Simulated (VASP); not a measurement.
# PrH2Ir (I4/mmm) in VASP: single point with PBE

Aim: the single point of PrH2Ir with PBE.

Everything below comes from runs of VASP 6.6.1. Logs are shortened: lines on timing, memory, paths and dates and some standing lists are left out, and cuts for length are marked.

## (1) The cell of the first run

It takes space group I4/mmm (No. 139, tetragonal). The conventional cell has a = 5.055 Å, b = 5.055 Å, c = 5.158 Å, α = 90.00°, β = 90.00°, γ = 90.00°. Pr (site symmetry 4/mmm) has 2 Ir at 2.58 Å and 8 H at 2.84 Å within 3.4 Å. Within 3.4 Å of H (site symmetry -4m2) lie 2 H at 2.58 Å and 4 Pr at 2.84 Å and 4 Ir at 2.84 Å. Within 3.4 Å of Ir (site symmetry 4/mmm) lie 2 Pr at 2.58 Å and 8 H at 2.84 Å.

The cell was generated, and may not be a known phase.

## (2) Single point, PBE

Contents of INCAR:

```
PREC = Accurate
ENCUT = 600
EDIFF = 1E-6
ISMEAR = 0
SIGMA = 0.1
LREAL = False
LASPH = True
NELM = 200
ALGO = Normal
ISIF = 2
LWAVE = False
LCHARG = True
GGA = PE
LELF = True
LVHAR = True
NBANDS = 20
GGA_COMPAT = False
LMAXMIX = 6
```

Contents of KPOINTS:

```
regular mesh
0
Gamma
  6 6 6
```

Contents of POSCAR:

```
PrH2Ir
1.0
   -2.5276258400      2.5276258400      2.5789272800
    2.5276258400     -2.5276258400      2.5789272800
    2.5276258400      2.5276258400     -2.5789272800
Pr H Ir
1 2 1
Direct
    0.5000000000      0.5000000000      0.0000000000
    0.7500000000      0.2500000000      0.5000000000
    0.2500000000      0.7500000000      0.5000000000
    0.0000000000      0.0000000000      0.0000000000
```

Potentials or basis: VASP PAW PBE potentials, release 64 (Pr, H, Ir).

The run is started by

```sh
cat potpaw_PBE.64/Pr/POTCAR potpaw_PBE.64/H/POTCAR potpaw_PBE.64/Ir/POTCAR > POTCAR
mpirun -np 1 vasp_std > vasp.out
```

OUTCAR:

```text
PREC = Accurate
   ENCUT = 600
   EDIFF = 1E-6
   ISMEAR = 0
   LREAL = False
   LASPH = True
   NELM = 200
   ISIF = 2
   GGA = PE

 ion  position               nearest neighbor table
   1  0.500  0.500  0.000-   4 2.58   4 2.58
   2  0.750  0.250  0.500-
   3  0.250  0.750  0.500-
   4  0.000  0.000  0.000-   1 2.58   1 2.58

  LATTYP: Found a body centered tetragonal cell.
 ALAT       =     5.0552516800
 C/A-ratio  =     1.0202962951

  Lattice vectors:

 A1 = (  -2.5276258400,   2.5276258400,   2.5789272800)
 A2 = (   2.5276258400,  -2.5276258400,   2.5789272800)
 A3 = (   2.5276258400,   2.5276258400,  -2.5789272800)

Analysis of symmetry for initial positions (statically):
=====================================================================
 Subroutine PRICEL returns:
 Original cell was already a primitive cell.

 Routine SETGRP: Setting up the symmetry group for a
 body centered tetragonal supercell.

 Subroutine GETGRP returns: Found 16 space group operations
 (whereof 16 operations were pure point group operations)
 out of a pool of 16 trial point group operations.

The static configuration has the point symmetry D_4h.

Analysis of symmetry for dynamics (positions and initial velocities):
=====================================================================
 Subroutine PRICEL returns:
 Original cell was already a primitive cell.

 Routine SETGRP: Setting up the symmetry group for a
 body centered tetragonal supercell.

 Subroutine GETGRP returns: Found 16 space group operations
 (whereof 16 operations were pure point group operations)
 out of a pool of 16 trial point group operations.

The dynamic configuration has the point symmetry D_4h.

 Subroutine INISYM returns: Found 16 space group operations
 (whereof 16 operations are pure point group operations),
 and found     1 'primitive' translations

----------------------------------------------------------------------------------------

                                     Primitive cell

  volume of cell :      65.9060

  direct lattice vectors                    reciprocal lattice vectors
    -2.527625840  2.527625840  2.578927280     0.000000000  0.197814088  0.193879061
     2.527625840 -2.527625840  2.578927280     0.197814088  0.000000000  0.193879061
     2.527625840  2.527625840 -2.578927280     0.197814088  0.197814088  0.000000000

  length of vectors
     4.407794311  4.407794311  4.407794311     0.276982858  0.276982858  0.279751366

  position of ions in fractional coordinates (direct lattice)
     0.500000000  0.500000000  0.000000000
     0.750000000  0.250000000  0.500000000
     0.250000000  0.750000000  0.500000000
     0.000000000  0.000000000  0.000000000

  ion indices of the primitive-cell ions
   primitive index   ion index
                 1           1
                 2           2
                 3           3
                 4           4

----------------------------------------------------------------------------------------

 KPOINTS: regular mesh

Automatic generation of k-mesh.
 Grid dimensions read from file:
 generate k-points for:    6    6    6

 Generating k-lattice:

  Cartesian coordinates                     Fractional coordinates (reciprocal lattice)
     0.000000000  0.032969015  0.032313177     0.166666667  0.000000000  0.000000000
     0.032969015  0.000000000  0.032313177     0.000000000  0.166666667  0.000000000
     0.032969015  0.032969015  0.000000000     0.000000000  0.000000000  0.166666667

  Length of vectors
     0.046163810  0.046163810  0.046625228

  Shift w.r.t. Gamma in fractional coordinates (k-lattice)
     0.000000000  0.000000000  0.000000000

 Subroutine IBZKPT returns following result:
 ===========================================

 Found     30 irreducible k-points:

 Following reciprocal coordinates:
            Coordinates               Weight
  0.000000  0.000000  0.000000      1.000000
  0.166667  0.000000 -0.000000      8.000000
  0.333333  0.000000  0.000000      8.000000
  0.500000  0.000000 -0.000000      4.000000
  0.166667  0.166667 -0.000000      8.000000
  0.333333  0.166667  0.000000     16.000000
[... 16 lines left out ...]
 -0.333333 -0.333333  0.166667      8.000000
 -0.166667 -0.333333  0.166667      8.000000
 [... further k-points ...]
   k-points           NKPTS =     30   k-points in BZ     NKDIM =     30   number of bands    NBANDS=     20
   number of dos      NEDOS =    301   number of ions     NIONS =      4
   total plane-waves  NPLWV =  46656
   dimension x,y,z NGX =    36 NGY =   36 NGZ =   36
   dimension x,y,z NGXF=    72 NGYF=   72 NGZF=   72
   ions per type =               1   2   1
   NGX,Y,Z   is equivalent  to a cutoff of  13.58, 13.58, 13.58 a.u.
   NGXF,Y,Z  is equivalent  to a cutoff of  27.16, 27.16, 27.16 a.u.
 SYSTEM =  unknown system
   PREC   = accura    normal or accurate (medium, high low for compatibility)
   ISTART =      0    job   : 0-new  1-cont  2-samecut
   ICHARG =      2    charge: 1-file 2-atom 10-const
   ISPIN  =      1    spin polarized calculation?
   LNONCOLLINEAR =      F non collinear calculations
   LSORBIT =      F    spin-orbit coupling
   LASPH  =      T    aspherical Exc in radial PAW
   ENCUT  =  600.0 eV  44.10 Ry    6.64 a.u.   8.80  8.80  8.80*2*pi/ulx,y,z
   NELM   =    200;   NELMIN=  2; NELMDL= -5     # of ELM steps
   EDIFF  = 0.1E-05   stopping-criterion for ELM
   LREAL  =      F    real-space projection
   EDIFFG = 0.1E-04   stopping-criterion for IOM
   NSW    =      0    number of steps for IOM
   IBRION =     -1    ionic relax: 0-MD 1-quasi-New 2-CG
   NFREE  =      0    steps in history (QN), initial steepest desc. (CG)
   ISIF   =      2    stress and relaxation
   ISYM   =      2    0-nonsym 1-usesym 2-fastsym
   POTIM  = 0.5000    time-step for ionic-motion
   TEBEG  =    0.0;   TEEND  =   0.0 temperature during run
   PSTRESS=    0.0 pullay stress
   NELECT =      24.0000    total number of electrons
   NUPDOWN=      -1.0000    fix difference up-down
   EMIN   =  10.00;   EMAX   =-10.00  energy-range for DOS
   EFERMI =   0.00;   METHOD = LEGACY
   ISMEAR =     0;   SIGMA  =   0.10  broadening in eV -4-tet -1-fermi 0-gaus
   EFERMI_NEDOS =   21; number of points for ismear=-14 and -15
   IALGO  =     38    algorithm
   IMIX   =      4    mixing-type and parameters
     AMIX     =   0.40;   BMIX     =  1.00
     AMIX_MAG =   1.60;   BMIX_MAG =  1.00
  volume/ion in A,a.u.               =      16.48       111.19
  Fermi-wavevector in a.u.,A,eV,Ry     =   1.169061  2.209204 18.595119  1.366703
  Thomas-Fermi vector in A             =   2.305539
   LORBIT       =      0    0 simple, 1 ext, 2 COOP (PROOUT), +10 PAW based schemes
   GGA     = PE    functional components
   LHFCALC =     F    Hartree Fock is set to
   AEXX    =    0.0000 exact exchange contribution
   IVDW    =     0    specifies the selected vdW correction
   LEPSILON=     F    determine dielectric tensor
   LRPA    =     F    only Hartree local field effects (RPA)
 non-spin polarized calculation
 Gauss-broadening in eV      SIGMA  =   0.10
  energy-cutoff  :      600.00
  volume of cell :       65.91
 maximum number of plane-waves:      2230
   NGX = 17   NGY = 17   NGZ = 17

 number of electron      24.0000001 magnetization

 Free energy of the ion-electron system (eV)
  ---------------------------------------------------
  ext. energy  EPLUGINS =         0.00000000
  ---------------------------------------------------
  free energy    TOTEN  =       -19.39502396 eV

  energy without entropy =      -19.33566493  energy(sigma->0) =      -19.36534444

 E-fermi :   4.0967     XC(G=0): -10.2309

 val. band max:        4.0964773821   @ k =  -0.3333   0.3333   0.0000
 cond. band min:       4.0970962919   @ k =   0.5000   0.5000   0.0000
 fundamental gap:      0.0006189098
 Fermi energy:         4.0967043537

 k-point     1 :       0.0000    0.0000    0.0000
  band No.  band energies     occupation
      1     -31.5647      2.00000
      2     -13.6547      2.00000
      3     -13.3716      2.00000
      4     -13.3716      2.00000
      5      -2.0853      2.00000
      6       0.5179      2.00000
[... 12 lines left out ...]
     19       6.9218      0.00000
     20       7.3694      0.00000

 k-point     2 :       0.1667    0.0000   -0.0000
  band No.  band energies     occupation
      1     -31.5545      2.00000
      2     -13.7850      2.00000
      3     -13.4019      2.00000
      4     -13.3925      2.00000
      5      -1.6724      2.00000
      6       0.9272      2.00000
[... 12 lines left out ...]
     19       6.2718      0.00000
     20       7.2890      0.00000

 k-point     3 :       0.3333    0.0000    0.0000
  band No.  band energies     occupation
      1     -31.5340      2.00000
      2     -14.0365      2.00000
      3     -13.4564      2.00000
      4     -13.4337      2.00000
      5      -0.6856      2.00000
      6       0.7558      2.00000
[... 12 lines left out ...]
     19       5.7277      0.00000
     20       5.8483      0.00000

 k-point     4 :       0.5000    0.0000   -0.0000
  band No.  band energies     occupation
      1     -31.5237      2.00000
      2     -14.1569      2.00000
      3     -13.4823      2.00000
      4     -13.4541      2.00000
      5       0.2877      2.00000
      6       0.2880      2.00000
[... 12 lines left out ...]
     19       5.1985      0.00000
     20       6.2039      0.00000

 k-point     5 :       0.1667    0.1667   -0.0000
  band No.  band energies     occupation
      1     -31.5355      2.00000
      2     -14.0254      2.00000
      3     -13.4450      2.00000
      4     -13.4222      2.00000
      5      -0.9939      2.00000
      6       0.8558      2.00000
[... 12 lines left out ...]
     19       5.3670      0.00000
     20       7.1055      0.00000

 k-point     6 :       0.3333    0.1667    0.0000
  band No.  band energies     occupation
      1     -31.5237      2.00000
      2     -14.1522      2.00000
      3     -13.4767      2.00000
      4     -13.4623      2.00000
      5      -0.0059      2.00000
      6       0.5455      2.00000
[... 12 lines left out ...]
     19       5.4028      0.00000
     20       6.2814      0.00000

 k-point     7 :       0.5000    0.1667   -0.0000
  band No.  band energies     occupation
      1     -31.5311      2.00000
      2     -14.0501      2.00000
      3     -13.4963      2.00000
      4     -13.4429      2.00000
      5       0.0171      2.00000
      6       0.5083      2.00000
[... 12 lines left out ...]
     19       4.9078      0.00000
     20       6.4162      0.00000
[... 277 lines left out ...]
 k-point    20 :       0.5000    0.5000    0.1667
  band No.  band energies     occupation
      1     -31.5511      2.00000
      2     -13.7345      2.00000
      3     -13.5507      2.00000
      4     -13.4071      2.00000
      5       0.1986      2.00000
      6       0.2126      2.00000
[... 12 lines left out ...]
     19       4.6665      0.00000
     20       6.6094      0.00000

 k-point    21 :      -0.3333    0.5000    0.1667
  band No.  band energies     occupation
      1     -31.5427      2.00000
      2     -13.8593      2.00000
      3     -13.5190      2.00000
      4     -13.4443      2.00000
      5      -0.0521      2.00000
      6       0.5848      2.00000
[... 12 lines left out ...]
     19       4.6300      0.00000
     20       6.1307      0.00000

 k-point    22 :      -0.1667    0.5000    0.1667
  band No.  band energies     occupation
      1     -31.5290      2.00000
      2     -14.0682      2.00000
      3     -13.4875      2.00000
      4     -13.4650      2.00000
      5       0.1029      2.00000
      6       0.4712      2.00000
[... 12 lines left out ...]
     19       5.0492      0.00000
     20       5.1595      0.00000

 k-point    23 :      -0.3333   -0.3333    0.1667
  band No.  band energies     occupation
      1     -31.5279      2.00000
      2     -14.0730      2.00000
      3     -13.4935      2.00000
      4     -13.4674      2.00000
      5       0.0950      2.00000
      6       0.3835      2.00000
[... 12 lines left out ...]
     19       4.7764      0.00000
     20       6.0189      0.00000

 k-point    24 :      -0.1667   -0.3333    0.1667
  band No.  band energies     occupation
      1     -31.5243      2.00000
      2     -14.1514      2.00000
      3     -13.4608      2.00000
      4     -13.4536      2.00000
      5      -0.4830      2.00000
      6       0.5335      2.00000
[... 12 lines left out ...]
     19       5.4138      0.00000
     20       5.8729      0.00000

 [... further k-points ...]
[... 5 lines left out ...]
  --------------------------------------------------------------------------------------
  -------------------------------------------------------------------------------------
  Total       -7.9220170     -7.9220170     -1.9080657      0.0000000      0.0000000      0.0000000
  in kB     -192.5846613   -192.5846613    -46.3851798      0.0000000      0.0000000      0.0000000
  external PRESSURE =    -143.8515008 kB  Pullay stress =       0.0000000 kB

 VOLUME and BASIS-vectors are now :
 -----------------------------------------------------------------------------
  energy-cutoff  :      600.00
  volume of cell :       65.91
      direct lattice vectors                 reciprocal lattice vectors
    -2.527625840  2.527625840  2.578927280     0.000000000  0.197814088  0.193879061
     2.527625840 -2.527625840  2.578927280     0.197814088  0.000000000  0.193879061
     2.527625840  2.527625840 -2.578927280     0.197814088  0.197814088  0.000000000

 POSITION                                       TOTAL-FORCE (eV/Angst)
 -----------------------------------------------------------------------------------
      0.00000      0.00000      2.57893        -0.000000      0.000000      0.000000
      0.00000      2.52763      1.28946         0.000000     -0.000000     -0.000000
      2.52763      0.00000      1.28946         0.000000     -0.000000      0.000000
      0.00000      0.00000      0.00000        -0.000000      0.000000      0.000000
 -----------------------------------------------------------------------------------
    total drift:                                0.000000     -0.000000      0.000000

  FREE ENERGIE OF THE ION-ELECTRON SYSTEM (eV)
  ---------------------------------------------------
  free  energy   TOTEN  =       -19.3950239563 eV

  energy  without entropy=      -19.3356649322  energy(sigma->0) =      -19.36534444
```

It took 100 s on 1 thread of Intel Xeon 8481C, shared host; peak memory 0.25 GiB.

What came out:

```yaml
Free_energy: -19.3950 eV
Pressure: -14.4 GPa
Band_gap_on_the_k_mesh: zero (bands 12 and 13 overlap by 0.12 eV)
```

Caveat: the stress differs along the axes, from -19 to -5 GPa; spin-orbit coupling is left out, which moves the levels of the heavy elements; semilocal functionals describe open f shells poorly, which spoils levels, moments and volumes.
